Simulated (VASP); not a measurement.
Input of a VASP 6.6.1 run:

The input INCAR:

```
PREC     = Accurate       # precision mode
ENCUT    = 500            # plane-wave cutoff, eV
EDIFF    = 1E-6           # SCF threshold, eV
ISMEAR   = 0              # smearing method
SIGMA    = 0.05           # smearing width, eV
LREAL    = F              # projectors in reciprocal space
LASPH    = T              # aspherical terms in the spheres
NELM     = 200            # most SCF steps
ALGO     = Normal         # electronic algorithm
ISIF     = 2              # what is computed and relaxed
LWAVE    = F              # write WAVECAR
LCHARG   = F              # write CHGCAR
GGA      = PS             # functional
NBANDS   = 15             # bands
GGA_COMPAT= F            
LMAXMIX  = 6              # l up to which the mixer works
```

The input KPOINTS:

```
regular mesh
0
Gamma
  6 6 6
```

File POSCAR:

```
AcSb
1.0
    0.0000000000      3.7369965177      3.7369965177
    3.7369965177      0.0000000000      3.7369965177
    3.7369965177      3.7369965177      0.0000000000
Ac Sb
1 1
Direct
    0.0000000000      0.0000000000      0.0000000000
    0.2500000000      0.2500000000      0.2500000000
```

Potentials or basis: VASP PAW PBE potentials, release 64 (Ac, Sb).

The run is started by

```bash
$ cat potpaw_PBE.64/Ac/POTCAR potpaw_PBE.64/Sb/POTCAR > POTCAR
$ mpirun -np 1 vasp_std > vasp.out
```

(1) Predict the band gap on the k mesh.

(2) Predict the pressure.

Results:

(1) 1.28 eV.

(2) -0.6 GPa.

Caveat: the PAW data sets were made with another functional, which shifts forces and pressure a little; spin-orbit coupling is left out, which moves the levels of the heavy elements.

The PBEsol single point behind this (2 atoms in its input) took 30 s on one MPI rank of Intel Xeon Platinum 8259CL (Skylake/Cascade Lake). The host was shared, so the time is rough.
